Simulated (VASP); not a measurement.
# Ru8N in VASP: a series of runs

Runs on Ru8N. Level: PBE+D3(BJ). Tasks: single point.

Program: VASP 6.6.1. These are calculated values, not measurements. Logs are shortened: lines on timing, memory, paths and dates and some standing lists are left out, and cuts for length are marked.

## Step 1: The cell of the first run

The cell holds a slab with vacuum, 18 atoms: a = 5.395 Å, b = 5.395 Å, c = 25.038 Å, α = 90.00°, β = 90.00°, γ = 120.00°.

## Step 2: Single point, PBE+D3(BJ)

Input file INCAR:

```
PREC = Accurate ; ENCUT = 520
EDIFF = 1E-6 ; ISMEAR = 0
SIGMA = 0.1 ; LREAL = False
LASPH = True ; NELM = 120
ALGO = Normal ; ISIF = 2
LWAVE = False ; LCHARG = False
LDIPOL = True ; IDIPOL = 3
DIPOL = 0.5 0.5 0.317 ; GGA = PE
IVDW = 12 ; NBANDS = 132
GGA_COMPAT = False ; NELMDL = -8
```

Input file KPOINTS:

```
Automatic mesh
0
Gamma
  6 6 1
```

Input file POSCAR:

```
Ru8N
1.0
    5.3951895594      0.0000000000      0.0000000000
   -2.6975947797      4.6723712167      0.0000000000
    0.0000000000      0.0000000000     25.0383144398
Ru N
16 2
Direct
    0.3333333333      0.1666666667      0.1597551628
    0.3333333333      0.6666666667      0.1597551628
    0.8333333333      0.1666666667      0.1597551628
    0.8333333333      0.6666666667      0.1597551628
    0.1666666667      0.3333333333      0.2449409688
    0.1666666667      0.8333333333      0.2449409688
    0.6666666667      0.3333333333      0.2449409688
    0.6666666667      0.8333333333      0.2449409688
    0.3333333333      0.1666666667      0.3299719610
    0.3333333333      0.6666666667      0.3299719610
    0.8333333333      0.1666666667      0.3299719610
    0.8333333333      0.6666666667      0.3299719610
    0.1666666667      0.3333333333      0.4128997766
    0.1666666667      0.8333333333      0.4128997766
    0.6666666667      0.3333333333      0.4128997766
    0.6666666667      0.8333333333      0.4128997766
    0.1666666667      0.5833333333      0.5327161488
    0.1666666667      0.5833333333      0.5766488185
```

Potentials or basis: VASP PAW PBE potentials, release 64 (Ru_pv, N).

Started as:

```
cat potpaw_PBE.64/Ru_pv/POTCAR potpaw_PBE.64/N/POTCAR > POTCAR
mpirun -np 1 vasp_std > vasp.out
```

OUTCAR:

```text
PREC = Accurate
   ENCUT = 520
   EDIFF = 1E-6
   ISMEAR = 0
   LREAL = False
   LASPH = True
   NELM = 120
   ISIF = 2
   GGA = PE
   IVDW = 12
   NELMDL = -8
 IVDW          = 12

 ion  position               nearest neighbor table
   1  0.333  0.167  0.160-   5 2.64   7 2.64   6 2.64   3 2.70   3 2.70   2 2.70   2 2.70   4 2.70
                             4 2.70
   2  0.333  0.667  0.160-   6 2.64   8 2.64   5 2.64   4 2.70   4 2.70   3 2.70   1 2.70   1 2.70
                             3 2.70
   3  0.833  0.167  0.160-   7 2.64   5 2.64   8 2.64   1 2.70   1 2.70   2 2.70   4 2.70   4 2.70
                             2 2.70
   4  0.833  0.667  0.160-   8 2.64   6 2.64   7 2.64   2 2.70   2 2.70   1 2.70   3 2.70   3 2.70
                             1 2.70
   5  0.167  0.333  0.245-   9 2.64  11 2.64  10 2.64   1 2.64   3 2.64   2 2.64   7 2.70   7 2.70
                             6 2.70   6 2.70   8 2.70   8 2.70
   6  0.167  0.833  0.245-  10 2.64  12 2.64   9 2.64   2 2.64   4 2.64   1 2.64   8 2.70   8 2.70
                             7 2.70   5 2.70   5 2.70   7 2.70
   7  0.667  0.333  0.245-  11 2.64   9 2.64  12 2.64   3 2.64   1 2.64   4 2.64   5 2.70   5 2.70
                             6 2.70   8 2.70   8 2.70   6 2.70
   8  0.667  0.833  0.245-  12 2.64  10 2.64  11 2.64   4 2.64   2 2.64   3 2.64   6 2.70   6 2.70
                             5 2.70   7 2.70   7 2.70   5 2.70
   9  0.333  0.167  0.330-  13 2.60  15 2.60  14 2.60   5 2.64   7 2.64   6 2.64  11 2.70  11 2.70
                            10 2.70  10 2.70  12 2.70  12 2.70
  10  0.333  0.667  0.330-  14 2.60  16 2.60  13 2.60   6 2.64   8 2.64   5 2.64  12 2.70  12 2.70
                            11 2.70   9 2.70   9 2.70  11 2.70
  11  0.833  0.167  0.330-  15 2.60  13 2.60  16 2.60   7 2.64   5 2.64   8 2.64   9 2.70   9 2.70
                            10 2.70  12 2.70  12 2.70  10 2.70
  12  0.833  0.667  0.330-  16 2.60  14 2.60  15 2.60   8 2.64   6 2.64   7 2.64  10 2.70  10 2.70
                             9 2.70  11 2.70  11 2.70   9 2.70
  13  0.167  0.333  0.413-   9 2.60  11 2.60  10 2.60  15 2.70  15 2.70  16 2.70  14 2.70  14 2.70
                            16 2.70
  14  0.167  0.833  0.413-  10 2.60  12 2.60   9 2.60  16 2.70  16 2.70  13 2.70  13 2.70  15 2.70
                            15 2.70
  15  0.667  0.333  0.413-  11 2.60   9 2.60  12 2.60  13 2.70  13 2.70  16 2.70  16 2.70  14 2.70
                            14 2.70
  16  0.667  0.833  0.413-  12 2.60  10 2.60  11 2.60  14 2.70  14 2.70  15 2.70  15 2.70  13 2.70
                            13 2.70
  17  0.167  0.583  0.533-  18 1.10
  18  0.167  0.583  0.577-  17 1.10

  LATTYP: Found a hexagonal cell.
 ALAT       =     5.3951895594
 C/A-ratio  =     4.6408590772

  Lattice vectors:

 A1 = (   5.3951895594,   0.0000000000,   0.0000000000)
 A2 = (  -2.6975947797,   4.6723712167,   0.0000000000)
 A3 = (   0.0000000000,   0.0000000000,  25.0383144398)

Analysis of symmetry for initial positions (statically):
=====================================================================
 Subroutine PRICEL returns:
 Original cell was already a primitive cell.

 Routine SETGRP: Setting up the symmetry group for a
 hexagonal supercell.

 Subroutine GETGRP returns: Found  2 space group operations
 (whereof  2 operations were pure point group operations)
 out of a pool of 24 trial point group operations.

The static configuration has the point symmetry C_1h.

Analysis of symmetry for dynamics (positions and initial velocities):
=====================================================================
 Subroutine PRICEL returns:
 Original cell was already a primitive cell.

 Routine SETGRP: Setting up the symmetry group for a
 hexagonal supercell.

 Subroutine GETGRP returns: Found  2 space group operations
 (whereof  2 operations were pure point group operations)
 out of a pool of 24 trial point group operations.

The dynamic configuration has the point symmetry C_1h.

 Subroutine INISYM returns: Found  2 space group operations
 (whereof  2 operations are pure point group operations),
 and found     1 'primitive' translations

----------------------------------------------------------------------------------------

                                     Primitive cell

  volume of cell :     631.1741

  direct lattice vectors                    reciprocal lattice vectors
     5.395189559  0.000000000  0.000000000     0.185350299  0.107012045  0.000000000
    -2.697594780  4.672371217  0.000000000     0.000000000  0.214024090  0.000000000
     0.000000000  0.000000000 25.038314440     0.000000000  0.000000000  0.039938791

  length of vectors
     5.395189559  5.395189559 25.038314440     0.214024090  0.214024090  0.039938791
[... 67 lines left out ...]

 Following reciprocal coordinates:
            Coordinates               Weight
  0.000000  0.000000  0.000000      1.000000
  0.166667  0.000000  0.000000      2.000000
  0.000000  0.166667  0.000000      4.000000
  0.333333  0.000000  0.000000      2.000000
  0.000000  0.333333  0.000000      4.000000
  0.500000  0.000000  0.000000      1.000000
  0.000000  0.500000  0.000000      2.000000
  0.166667  0.166667  0.000000      4.000000
 -0.166667  0.333333  0.000000      2.000000
  0.333333  0.166667  0.000000      4.000000
 -0.166667  0.500000  0.000000      4.000000
  0.500000  0.333333  0.000000      4.000000
  0.333333  0.333333  0.000000      2.000000
   k-points           NKPTS =     13   k-points in BZ     NKDIM =     13   number of bands    NBANDS=    132
   number of dos      NEDOS =    301   number of ions     NIONS =     18
   total plane-waves  NPLWV = 307200
   dimension x,y,z NGX =    40 NGY =   40 NGZ =  192
   dimension x,y,z NGXF=    80 NGYF=   80 NGZF=  384
   ions per type =              16   2
   NGX,Y,Z   is equivalent  to a cutoff of  12.33, 12.33, 12.75 a.u.
   NGXF,Y,Z  is equivalent  to a cutoff of  24.65, 24.65, 25.50 a.u.
 SYSTEM =  unknown system
   PREC   = accura    normal or accurate (medium, high low for compatibility)
   ISTART =      0    job   : 0-new  1-cont  2-samecut
   ICHARG =      2    charge: 1-file 2-atom 10-const
   ISPIN  =      1    spin polarized calculation?
   LNONCOLLINEAR =      F non collinear calculations
   LSORBIT =      F    spin-orbit coupling
   LASPH  =      T    aspherical Exc in radial PAW
   ENCUT  =  520.0 eV  38.22 Ry    6.18 a.u.  10.03 10.03 46.55*2*pi/ulx,y,z
   NELM   =    120;   NELMIN=  2; NELMDL= -8     # of ELM steps
   EDIFF  = 0.1E-05   stopping-criterion for ELM
   LREAL  =      F    real-space projection
   EDIFFG = 0.1E-04   stopping-criterion for IOM
   NSW    =      0    number of steps for IOM
   IBRION =     -1    ionic relax: 0-MD 1-quasi-New 2-CG
   NFREE  =      0    steps in history (QN), initial steepest desc. (CG)
   ISIF   =      2    stress and relaxation
   ISYM   =      2    0-nonsym 1-usesym 2-fastsym
   POTIM  = 0.5000    time-step for ionic-motion
   TEBEG  =    0.0;   TEEND  =   0.0 temperature during run
   PSTRESS=    0.0 pullay stress
   NELECT =     234.0000    total number of electrons
   NUPDOWN=      -1.0000    fix difference up-down
   EMIN   =  10.00;   EMAX   =-10.00  energy-range for DOS
   EFERMI =   0.00;   METHOD = LEGACY
   ISMEAR =     0;   SIGMA  =   0.10  broadening in eV -4-tet -1-fermi 0-gaus
   EFERMI_NEDOS =   21; number of points for ismear=-14 and -15
   IALGO  =     38    algorithm
   IMIX   =      4    mixing-type and parameters
     AMIX     =   0.40;   BMIX     =  1.00
     AMIX_MAG =   1.60;   BMIX_MAG =  1.00
  volume/ion in A,a.u.               =      35.07       236.63
  Fermi-wavevector in a.u.,A,eV,Ry     =   1.176063  2.222436 18.818531  1.383123
  Thomas-Fermi vector in A             =   2.312433
   LORBIT       =      0    0 simple, 1 ext, 2 COOP (PROOUT), +10 PAW based schemes
   GGA     = PE    functional components
   LHFCALC =     F    Hartree Fock is set to
   AEXX    =    0.0000 exact exchange contribution
   IVDW    =    12    specifies the selected vdW correction
   LEPSILON=     F    determine dielectric tensor
   LRPA    =     F    only Hartree local field effects (RPA)
 non-spin polarized calculation
 Gauss-broadening in eV      SIGMA  =   0.10
  energy-cutoff  :      520.00
  volume of cell :      631.17
 maximum number of plane-waves:     17040
   NGX = 21   NGY = 21   NGZ = 93

 dipolmoment           0.000000      0.000000      0.010904 electrons x Angstroem

 number of electron     234.0000050 magnetization

 dipolmoment           0.000000      0.000000     -0.043401 electrons x Angstroem

 Free energy of the ion-electron system (eV)
  ---------------------------------------------------
  ext. energy  EPLUGINS =         0.00000000
  ---------------------------------------------------
  free energy    TOTEN  =      -155.90606105 eV

  energy without entropy =     -155.80804962  energy(sigma->0) =     -155.85705533

 E-fermi :   1.5307     XC(G=0):  -6.1297

 val. band max:        1.5180810859   @ k =   0.3333   0.1667   0.0000
 cond. band min:       1.5516765954   @ k =   0.3333   0.0000   0.0000
 fundamental gap:      0.0335955095
 Fermi energy:         1.5307486144

 k-point     1 :       0.0000    0.0000    0.0000
  band No.  band energies     occupation
      1     -42.1700      2.00000
      2     -42.1686      2.00000
      3     -42.1643      2.00000
      4     -42.1424      2.00000
      5     -42.0944      2.00000
      6     -42.0939      2.00000
[... 1705 lines left out ...]
    128       2.3658      0.00000
    129       2.3882      0.00000
 [bands above 129 left out]

------------------------ aborting loop because EDIFF is reached ----------------------------------------

 vacuum level on the upper side and lower side of the slab       (xc-potential included)        -0.289         0.021

 Edisp (eV)   -7.57868

 E8    (eV) :    -3.5549

  FORCE on cell =-STRESS in cart. coord.  units (eV):
  Direction    XX          YY          ZZ          XY          YZ          ZX
  --------------------------------------------------------------------------------------
  -------------------------------------------------------------------------------------
  Total     -11.68589   -11.76725    -1.56539     0.07046     0.00868     0.01504
  in kB     -29.66355   -29.87007    -3.97359     0.17885     0.02204     0.03817
  external pressure =      -21.17 kB  Pullay stress =        0.00 kB

 VOLUME and BASIS-vectors are now :
 -----------------------------------------------------------------------------
  energy-cutoff  :      520.00
  volume of cell :      631.17
      direct lattice vectors                 reciprocal lattice vectors
     5.395189559  0.000000000  0.000000000     0.185350299  0.107012045  0.000000000
    -2.697594780  4.672371217  0.000000000     0.000000000  0.214024090  0.000000000
     0.000000000  0.000000000 25.038314440     0.000000000  0.000000000  0.039938791

 POSITION                                       TOTAL-FORCE (eV/Angst)
 -----------------------------------------------------------------------------------
      1.34880      0.77873      4.00000         0.012031      0.006946      0.508356
     -0.00000      3.11491      4.00000        -0.003126     -0.001805      0.532624
      4.04639      0.77873      4.00000        -0.011237      0.009661      0.510083
      2.69759      3.11491      4.00000         0.002748     -0.014562      0.510083
      0.00000      1.55746      6.13291        -0.003679     -0.005445     -0.528660
     -1.34880      3.89364      6.13291        -0.006555     -0.000464     -0.528660
[... 10 lines left out ...]
     -0.67440      2.72555     13.33831        -0.001390     -0.000802     -2.153372
     -0.67440      2.72555     14.43831         0.000355      0.000205      2.283475
 -----------------------------------------------------------------------------------
    total drift:                                0.000028      0.000016     -0.000656

  FREE ENERGIE OF THE ION-ELECTRON SYSTEM (eV)
  ---------------------------------------------------
  free  energy   TOTEN  =      -163.4847375488 eV

  energy  without entropy=     -163.3867261116  energy(sigma->0) =     -163.43573183

 vacuum level on the upper side and lower side of the slab         6.193         6.512
```

It took 2 h on 1 thread of Intel Xeon Platinum 8259CL at 2.50GHz (Skylake/Cascade Lake), shared host; peak memory 1.1 GiB.

What came out:

| Property | Result |
| --- | --- |
| Free energy | -163.4847 eV |
| Largest force | 2.283 eV/Å |
| Band gap on the k mesh | zero (bands 117 and 118 overlap by 1.25 eV) |
| Dispersion energy per atom | -0.421 eV |

Forces in eV/Å, atoms in the order of the input:
```
Ru   0.012  0.007  0.508
Ru  -0.003 -0.002  0.533
Ru  -0.011  0.010  0.510
Ru   0.003 -0.015  0.510
Ru  -0.004 -0.005 -0.529
Ru  -0.007  0.000 -0.529
Ru   0.008  0.005 -0.518
Ru   0.005  0.003 -0.536
Ru   0.019  0.011  0.170
Ru   0.026  0.015 -0.082
Ru  -0.035 -0.009 -0.050
Ru  -0.025 -0.026 -0.050
Ru   0.043 -0.060  0.001
Ru  -0.030  0.067  0.001
Ru  -0.054 -0.031 -0.028
Ru   0.055  0.032 -0.044
N   -0.001 -0.001 -2.153
N    0.000  0.000  2.283
```

Caveat: the standard files for N, O and F lose accuracy on very short bonds.

[end of part 1 of 2]

The gap in the log of VASP goes by the Fermi energy; the results here count the filled bands.